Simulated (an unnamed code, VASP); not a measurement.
PbS: VASP beside the unnamed code

File INCAR:

```
ALGO = Normal
EDIFF = 1E-7
ENCUT = 520
GGA = PE
ISIF = 2
ISMEAR = -1
LASPH = T
LCHARG = F
LREAL = F
LWAVE = F
NBANDS = 28
NELM = 60
PREC = Accurate
SIGMA = 0.01
```

Contents of KPOINTS:

```
k-points
0
Gamma
  7 7 3
```

File POSCAR:

```
PbS
1.0
    2.9550000000     -2.9147025000     -0.0002025000
    2.9260000000      2.8852975000     -0.0292025000
   -1.1385964500     -0.0531462000     11.7146902500
Pb S
2 2
Direct
    0.7756000000      0.7756000000      0.6363800000
    0.2244000000      0.2244000000      0.3636200000
    0.2684000000      0.2684000000      0.5986000000
    0.7316000000      0.7316000000      0.4014000000
```

Input for the unnamed code:

```yaml
crystal:
  lattice:
    - [2.955, -2.9147025, -0.0002025]
    - [2.926, 2.8852975, -0.0292025]
    - [-1.13859645, -0.0531462, 11.71469025]
  atoms:
    - { symbol: Pb, position: [0.7756, 0.7756, 0.63638] }
    - { symbol: Pb, position: [0.2244, 0.2244, 0.36362] }
    - { symbol: S, position: [0.2684, 0.2684, 0.5986] }
    - { symbol: S, position: [0.7316, 0.7316, 0.4014] }
kpoints:
  mp_grid: { grid: [7, 7, 3] }
  band_path:
    path:
      - [0.0, 0.0, 0.0]
      - [-0.5, 0.0, 0.0]
      - [0.0, -0.5, 0.0]
      - [0.0, 0.0, 0.0]
      - [0.0, 0.0, 0.5]
      - [-0.5, -0.5, 0.5]
      - [0.0, 0.0, 0.0]
      - [0.0, -0.5, 0.5]
      - [-0.5, 0.0, 0.5]
    npoints: 5
scf:
  occupations: { method: fermi_dirac, width: 0.01 }
hamiltonian:
  xc: pbe
  pseudopotentials: { kind: all_electron, lapw: { basis_error: 0.0005 } }
output:
  forces: true
  stress: true
  eigenvalues: true
```

Change from the starting cell: equal xy, yz and zx shear strains of -1 %.

Alike in both runs: task single point; functional PBE; k mesh 7 × 7 × 3; occupations fermi-dirac, width 0.01 eV; no spin polarisation.

|  | VASP | unnamed code |
| --- | --- | --- |
| version | VASP 6.6.1 | unnamed code |
| potentials or method | VASP PAW PBE potentials, release 64 (Pb_d, S), cutoff 520 eV | all-electron LAPW, scalar-relativistic |

The unnamed code gave:

* gap on the k mesh at the Fermi level (eV): 1.27
* rms of the force components (eV/Å): 0.169

Task: Which values does VASP return?

Result: gap on the k mesh at the Fermi level (eV): 1.27; rms of the force components (eV/Å): 0.170.

Atom by atom the forces differ by 0.002 eV/Å (rms over components). The unnamed code ran all-electron here, and VASP with PAW potentials.

Neither program's run includes spin-orbit coupling.

Run times:

|  | VASP | unnamed code |
| --- | --- | --- |
| wall time | not given | 81 s |
| run on | 1 core | 1 thread |
| processor | Intel Xeon 8259CL | Intel Xeon 6975P-C (Granite Rapids) |
| launch command | `mpirun -np 1 vasp_std > vasp.out` | `dft run input.yaml --threads 1 --pin off --max-ram 4096MiB --backend cpu --events-out ev --progress --plain --runs-dir out` |

Each time is that of a single run on a shared host, so it is rough. A run may also have computed things that aren't shown. The unnamed code was a development build.
